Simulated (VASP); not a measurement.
# As (R-3m) in VASP: a series of runs

As is run at these levels: PBE+D3(BJ); tasks: single point.

Everything below comes from runs of VASP 6.6.1. Logs are shortened: lines on timing, memory, paths and dates and some standing lists are left out, and cuts for length are marked.

### 1 The cell of the first run

Symmetry: R-3m, No. 166, trigonal system. The conventional cell has a = 3.718 Å, b = 3.718 Å, c = 9.528 Å, α = 90.00°, β = 90.00°, γ = 120.00°. Within 3.3 Å of As (site symmetry 3m) lie 6 As at 2.51 to 2.85 Å.

### 2 Single point, PBE+D3(BJ) (19.01 Å³/atom)

The input, INCAR:

```
PREC = Accurate
ENCUT = 510
EDIFF = 1E-6
ISMEAR = 0
SIGMA = 0.1
LREAL = F
LASPH = T
NELM = 120
ALGO = Normal
ISIF = 2
LWAVE = F
LCHARG = F
GGA = PE
IVDW = 12
NBANDS = 22
GGA_COMPAT = F
```

The input, KPOINTS:

```
Automatic mesh
0
Gamma
  15 15 15
```

The input, POSCAR:

```
As
1.0
    1.8589529886      1.0732670084      3.1761279417
   -1.8589529886      1.0732670084      3.1761279417
    0.0000000000     -2.1465340168      3.1761279417
As
2
Direct
    0.7653741714      0.7653741714      0.7653741714
    0.2346258286      0.2346258286      0.2346258286
```

Potentials or basis: VASP PAW PBE potentials, release 64 (As_d).

Started as:

```
> cat potpaw_PBE.64/As_d/POTCAR > POTCAR
> mpirun -np 1 vasp_std > vasp.out
```

OUTCAR:

```text
PREC = Accurate
   ENCUT = 510
   EDIFF = 1E-6
   ISMEAR = 0
   LREAL = F
   LASPH = T
   NELM = 120
   ISIF = 2
   GGA = PE
   IVDW = 12
 IVDW          = 12

 ion  position               nearest neighbor table
   1  0.765  0.765  0.765-   2 2.51   2 2.51   2 2.51   2 2.85   2 2.85   2 2.85
   2  0.235  0.235  0.235-   1 2.51   1 2.51   1 2.51   1 2.85   1 2.85   1 2.85

  LATTYP: Found a trigonal (rhomboedric) cell.
 ALAT       =     3.8334575760
 COS(alpha) =     0.5296886206

  Lattice vectors:

 A1 = (   1.8589529886,   1.0732670084,   3.1761279417)
 A2 = (  -1.8589529886,   1.0732670084,   3.1761279417)
 A3 = (   0.0000000000,  -2.1465340168,   3.1761279417)

Analysis of symmetry for initial positions (statically):
=====================================================================
 Subroutine PRICEL returns:
 Original cell was already a primitive cell.

 Routine SETGRP: Setting up the symmetry group for a
 trigonal (rhombohedral) supercell.

 Subroutine GETGRP returns: Found 12 space group operations
 (whereof 12 operations were pure point group operations)
 out of a pool of 12 trial point group operations.

The static configuration has the point symmetry D_3d.

Analysis of symmetry for dynamics (positions and initial velocities):
=====================================================================
 Subroutine PRICEL returns:
 Original cell was already a primitive cell.

 Routine SETGRP: Setting up the symmetry group for a
 trigonal (rhombohedral) supercell.

 Subroutine GETGRP returns: Found 12 space group operations
 (whereof 12 operations were pure point group operations)
 out of a pool of 12 trial point group operations.

The dynamic configuration has the point symmetry D_3d.

 Subroutine INISYM returns: Found 12 space group operations
 (whereof 12 operations are pure point group operations),
 and found     1 'primitive' translations

----------------------------------------------------------------------------------------

                                     Primitive cell

  volume of cell :      38.0212

  direct lattice vectors                    reciprocal lattice vectors
     1.858952989  1.073267008  3.176127942     0.268968609  0.155289099  0.104949593
    -1.858952989  1.073267008  3.176127942    -0.268968609  0.155289099  0.104949593
     0.000000000 -2.146534017  3.176127942     0.000000000 -0.310578198  0.104949593

  length of vectors
     3.833457576  3.833457576  3.833457576     0.327831106  0.327831106  0.327831106

  position of ions in fractional coordinates (direct lattice)
     0.765374171  0.765374171  0.765374171
     0.234625829  0.234625829  0.234625829

  ion indices of the primitive-cell ions
   primitive index   ion index
                 1           1
                 2           2

----------------------------------------------------------------------------------------

 KPOINTS: Automatic mesh

Automatic generation of k-mesh.
 Grid dimensions read from file:
 generate k-points for:   15   15   15

 Generating k-lattice:

  Cartesian coordinates                     Fractional coordinates (reciprocal lattice)
     0.017931241  0.010352607  0.006996640     0.066666667 -0.000000000  0.000000000
    -0.017931241  0.010352607  0.006996640    -0.000000000  0.066666667  0.000000000
     0.000000000 -0.020705213  0.006996640     0.000000000  0.000000000  0.066666667

  Length of vectors
     0.021855407  0.021855407  0.021855407

  Shift w.r.t. Gamma in fractional coordinates (k-lattice)
     0.000000000  0.000000000  0.000000000

 Subroutine IBZKPT returns following result:
 ===========================================

 Found    344 irreducible k-points:

 Following reciprocal coordinates:
            Coordinates               Weight
  0.000000  0.000000  0.000000      1.000000
  0.066667  0.000000  0.000000      6.000000
  0.133333  0.000000  0.000000      6.000000
  0.200000  0.000000  0.000000      6.000000
  0.266667  0.000000  0.000000      6.000000
  0.333333  0.000000 -0.000000      6.000000
[... 16 lines left out ...]
  0.133333  0.133333  0.000000      6.000000
  0.200000  0.133333  0.000000     12.000000
 [... further k-points ...]
   k-points           NKPTS =    344   k-points in BZ     NKDIM =    344   number of bands    NBANDS=     22
   number of dos      NEDOS =    301   number of ions     NIONS =      2
   total plane-waves  NPLWV =  21952
   dimension x,y,z NGX =    28 NGY =   28 NGZ =   28
   dimension x,y,z NGXF=    56 NGYF=   56 NGZF=   56
   ions per type =               2
   NGX,Y,Z   is equivalent  to a cutoff of  12.14, 12.14, 12.14 a.u.
   NGXF,Y,Z  is equivalent  to a cutoff of  24.29, 24.29, 24.29 a.u.
 SYSTEM =  unknown system
   PREC   = accura    normal or accurate (medium, high low for compatibility)
   ISTART =      0    job   : 0-new  1-cont  2-samecut
   ICHARG =      2    charge: 1-file 2-atom 10-const
   ISPIN  =      1    spin polarized calculation?
   LNONCOLLINEAR =      F non collinear calculations
   LSORBIT =      F    spin-orbit coupling
   LASPH  =      T    aspherical Exc in radial PAW
   ENCUT  =  510.0 eV  37.48 Ry    6.12 a.u.   7.06  7.06  7.06*2*pi/ulx,y,z
   NELM   =    120;   NELMIN=  2; NELMDL= -5     # of ELM steps
   EDIFF  = 0.1E-05   stopping-criterion for ELM
   LREAL  =      F    real-space projection
   EDIFFG = 0.1E-04   stopping-criterion for IOM
   NSW    =      0    number of steps for IOM
   IBRION =     -1    ionic relax: 0-MD 1-quasi-New 2-CG
   NFREE  =      0    steps in history (QN), initial steepest desc. (CG)
   ISIF   =      2    stress and relaxation
   ISYM   =      2    0-nonsym 1-usesym 2-fastsym
   POTIM  = 0.5000    time-step for ionic-motion
   TEBEG  =    0.0;   TEEND  =   0.0 temperature during run
   PSTRESS=    0.0 pullay stress
   NELECT =      30.0000    total number of electrons
   NUPDOWN=      -1.0000    fix difference up-down
   EMIN   =  10.00;   EMAX   =-10.00  energy-range for DOS
   EFERMI =   0.00;   METHOD = LEGACY
   ISMEAR =     0;   SIGMA  =   0.10  broadening in eV -4-tet -1-fermi 0-gaus
   EFERMI_NEDOS =   21; number of points for ismear=-14 and -15
   IALGO  =     38    algorithm
   IMIX   =      4    mixing-type and parameters
     AMIX     =   0.40;   BMIX     =  1.00
     AMIX_MAG =   1.60;   BMIX_MAG =  1.00
  volume/ion in A,a.u.               =      19.01       128.29
  Fermi-wavevector in a.u.,A,eV,Ry     =   1.512772  2.858724 31.136643  2.288479
  Thomas-Fermi vector in A             =   2.622652
   LORBIT       =      0    0 simple, 1 ext, 2 COOP (PROOUT), +10 PAW based schemes
   GGA     = PE    functional components
   LHFCALC =     F    Hartree Fock is set to
   AEXX    =    0.0000 exact exchange contribution
   IVDW    =    12    specifies the selected vdW correction
   LEPSILON=     F    determine dielectric tensor
   LRPA    =     F    only Hartree local field effects (RPA)
 non-spin polarized calculation
 Gauss-broadening in eV      SIGMA  =   0.10
  energy-cutoff  :      510.00
  volume of cell :       38.02
 maximum number of plane-waves:      1013
   NGX = 15   NGY = 15   NGZ = 15

 number of electron      30.0000018 magnetization

 Free energy of the ion-electron system (eV)
  ---------------------------------------------------
  ext. energy  EPLUGINS =         0.00000000
  ---------------------------------------------------
  free energy    TOTEN  =        -9.16812399 eV

  energy without entropy =       -9.16728749  energy(sigma->0) =       -9.16770574

 E-fermi :   4.8990     XC(G=0): -11.3506

 val. band max:        4.8945861595   @ k =  -0.4667   0.4667   0.4000
 cond. band min:       4.9142187459   @ k =   0.4000   0.0667   0.0667
 fundamental gap:      0.0196325864
 Fermi energy:         4.8989639197

 k-point     1 :       0.0000    0.0000    0.0000
  band No.  band energies     occupation
      1     -31.4982      2.00000
      2     -31.4982      2.00000
      3     -31.4415      2.00000
      4     -31.4415      2.00000
      5     -31.4196      2.00000
      6     -31.3631      2.00000
[... 14 lines left out ...]
     21      11.4682      0.00000
     22      13.4379      0.00000

 k-point     2 :       0.0667    0.0000    0.0000
  band No.  band energies     occupation
      1     -31.4969      2.00000
      2     -31.4964      2.00000
      3     -31.4409      2.00000
      4     -31.4405      2.00000
      5     -31.4189      2.00000
      6     -31.3639      2.00000
[... 14 lines left out ...]
     21      11.2377      0.00000
     22      13.9326      0.00000

 k-point     3 :       0.1333    0.0000    0.0000
  band No.  band energies     occupation
      1     -31.4930      2.00000
      2     -31.4913      2.00000
      3     -31.4389      2.00000
      4     -31.4374      2.00000
      5     -31.4166      2.00000
      6     -31.3662      2.00000
[... 14 lines left out ...]
     21      11.1957      0.00000
     22      15.0866      0.00000

 k-point     4 :       0.2000    0.0000    0.0000
  band No.  band energies     occupation
      1     -31.4870      2.00000
      2     -31.4831      2.00000
      3     -31.4359      2.00000
      4     -31.4325      2.00000
      5     -31.4130      2.00000
      6     -31.3700      2.00000
[... 14 lines left out ...]
     21      11.7571      0.00000
     22      16.5679      0.00000

 k-point     5 :       0.2667    0.0000    0.0000
  band No.  band energies     occupation
      1     -31.4794      2.00000
      2     -31.4722      2.00000
      3     -31.4321      2.00000
      4     -31.4261      2.00000
      5     -31.4084      2.00000
      6     -31.3750      2.00000
[... 417 lines left out ...]
 k-point    22 :      -0.0667    0.0667    0.0000
  band No.  band energies     occupation
      1     -31.4962      2.00000
      2     -31.4919      2.00000
      3     -31.4401      2.00000
      4     -31.4384      2.00000
      5     -31.4175      2.00000
      6     -31.3658      2.00000
[... 14 lines left out ...]
     21      11.4152      0.00000
     22      13.9393      0.00000

 k-point    23 :       0.1333    0.1333    0.0000
  band No.  band energies     occupation
      1     -31.4974      2.00000
      2     -31.4842      2.00000
      3     -31.4402      2.00000
      4     -31.4354      2.00000
      5     -31.4156      2.00000
      6     -31.3680      2.00000
[... 14 lines left out ...]
     21      12.0502      0.00000
     22      13.8721      0.00000

 k-point    24 :       0.2000    0.1333    0.0000
  band No.  band energies     occupation
      1     -31.4955      2.00000
      2     -31.4767      2.00000
      3     -31.4388      2.00000
      4     -31.4320      2.00000
      5     -31.4129      2.00000
      6     -31.3710      2.00000
[... 14 lines left out ...]
     21      12.6452      0.00000
     22      14.4862      0.00000

 [... further k-points ...]

------------------------ aborting loop because EDIFF is reached ----------------------------------------

 Edisp (eV)   -0.95311

 E8    (eV) :    -0.4032

  FORCE on cell =-STRESS in cart. coord.  units (eV):
  Direction    XX          YY          ZZ          XY          YZ          ZX
  --------------------------------------------------------------------------------------
  -------------------------------------------------------------------------------------
  Total       1.50810     1.50810     1.52605     0.00000     0.00000     0.00000
  in kB      63.54990    63.54990    64.30628     0.00000     0.00000     0.00000
  external pressure =       63.80 kB  Pullay stress =        0.00 kB

 VOLUME and BASIS-vectors are now :
 -----------------------------------------------------------------------------
  energy-cutoff  :      510.00
  volume of cell :       38.02
      direct lattice vectors                 reciprocal lattice vectors
     1.858952989  1.073267008  3.176127942     0.268968609  0.155289099  0.104949593
    -1.858952989  1.073267008  3.176127942    -0.268968609  0.155289099  0.104949593
     0.000000000 -2.146534017  3.176127942     0.000000000 -0.310578198  0.104949593

 POSITION                                       TOTAL-FORCE (eV/Angst)
 -----------------------------------------------------------------------------------
      0.00000      0.00000      7.29278         0.000000      0.000000     -0.014675
      0.00000      0.00000      2.23560         0.000000      0.000000      0.014675
 -----------------------------------------------------------------------------------
    total drift:                                0.000000      0.000000      0.000000

  FREE ENERGIE OF THE ION-ELECTRON SYSTEM (eV)
  ---------------------------------------------------
  free  energy   TOTEN  =       -10.1212324500 eV

  energy  without entropy=      -10.1203959513  energy(sigma->0) =      -10.12081420
```

Run time: 6.4 min. Hardware: 1 thread of Intel Xeon Platinum 8259CL at 2.50GHz (Skylake/Cascade Lake), shared host; peak memory 0.33 GiB.

What came out:

```yaml
Free_energy: -10.1212 eV
Pressure: 6.4 GPa
Largest_force: 0.015 eV/Å
Band_gap_on_the_k_mesh: zero (bands 15 and 16 overlap by 0.32 eV)
Dispersion_energy_per_atom: -0.477 eV
```

Forces on the atoms (eV/Å):
```
As   0.000  0.000 -0.015
As   0.000  0.000  0.015
```

Stress tensor (GPa, compression positive):
```
6.35 0.00 0.00
0.00 6.35 0.00
0.00 0.00 6.43
```

Caveat: the cell stands under pressure.

[end of part 1 of 2]

The gap in the log of VASP goes by the Fermi energy; the results here count the filled bands.